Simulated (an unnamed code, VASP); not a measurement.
# SnTe3As: VASP beside the unnamed code

Contents of INCAR:

```
SYSTEM = SnTe3As
PREC     = Accurate       ! precision mode
ENCUT    = 500            ! plane-wave cutoff, eV
EDIFF    = 1E-7           ! SCF threshold, eV
ISMEAR   = 0              ! smearing method
SIGMA    = 0.1            ! smearing width, eV
LREAL    = .False.        ! projectors in reciprocal space
LASPH    = .True.         ! aspherical terms in the spheres
NELM     = 120            ! most SCF steps
ALGO     = Normal         ! electronic algorithm
ISIF     = 3              ! what is computed and relaxed
LWAVE    = .False.        ! write WAVECAR
LCHARG   = .False.        ! write CHGCAR
GGA      = PE             ! functional
IBRION   = 2              ! ionic algorithm
NSW      = 100            ! ionic steps
EDIFFG   = -0.01          ! ionic threshold
GGA_COMPAT= .False.      
NELMIN   = 4
```

KPOINTS

```
regular mesh
0
Gamma
  8 8 8
  0 0 0
```

Contents of POSCAR:

```
SnTe3As
1.0
    5.6590720923      0.0000000000      0.0000000000
    0.0000000000      5.6590720923      0.0000000000
    0.0000000000      0.0000000000      5.6590720923
Sn Te As
1 3 1
Direct
    0.0000000000      0.0000000000      0.0000000000
    0.5000000000      0.0000000000      0.0000000000
    0.0000000000      0.5000000000      0.0000000000
    0.0000000000      0.0000000000      0.5000000000
    0.5000000000      0.5000000000      0.5000000000
```

Input for the unnamed code:

```yaml
crystal:
  lattice:
    - [5.6590720923, 0.0, 0.0]
    - [0.0, 5.6590720923, 0.0]
    - [0.0, 0.0, 5.6590720923]
  atoms:
    - { symbol: Sn, position: [0.0, 0.0, 0.0] }
    - { symbol: Te, position: [0.5, 0.0, 0.0] }
    - { symbol: Te, position: [0.0, 0.5, 0.0] }
    - { symbol: Te, position: [0.0, 0.0, 0.5] }
    - { symbol: As, position: [0.5, 0.5, 0.5] }
basis:
  ecutwfc: 420
kpoints:
  mp_grid: { grid: [8, 8, 8] }
hamiltonian:
  xc: pbe
scf:
  occupations: { method: gaussian, width: 0.1 }
output:
  forces: true
  stress: true
  eigenvalues: true
relax:
  adjacent_minimum: "off"
  f_tol: 0.01
  max_steps: 80
  cell: { stress_tol: 0.05 }
```

Alike in both runs: task relaxation of cell and atoms; functional PBE; k mesh 8 × 8 × 8; occupations gaussian, width 0.1 eV; no spin polarisation.

```csv
,VASP,unnamed code
version,VASP 6.6.1,unnamed code
potentials or method,"VASP PAW PBE potentials, release 64 (Sn_d, Te, As)","scalar-relativistic, plane waves, PAW"
plane-wave cutoff (eV),500,420
valence electrons in the cell,37,77
```

The unnamed code gave:

```
gap on the k mesh at the Fermi level, each at its own relaxed structure (eV)  : none
relaxed volume (Å³/atom)                                                      : 36.02
relaxed length of the cell vector where the two differ most in proportion (Å) : 5.647
```

Question: Which values does VASP return?

Answer: gap on the k mesh at the Fermi level, each at its own relaxed structure (eV): none; relaxed volume (Å³/atom): 35.93; relaxed length of the cell vector where the two differ most in proportion (Å): 5.642.

A gap of «none» marks a metal or a gap that the smearing closes. VASP's potentials hold 37 valence electrons a cell and the unnamed code's 77, so a difference there can come from the potentials and not from the codes.

Neither program's run includes spin-orbit coupling.

How long it took:

- unnamed code: 77 s of wall time on 1 thread of an Intel Xeon at 2.7 GHz, started by `dft run input.yaml --threads 1 --pin off --max-ram 2560MiB --backend cpu --events-out ev --progress --plain --runs-dir out`.

Each run was timed once on a host shared with other jobs, which can slow it. The unnamed code's time covers its whole relaxation, of 3 steps. The unnamed code was a development build. These times show the scale of the cost.
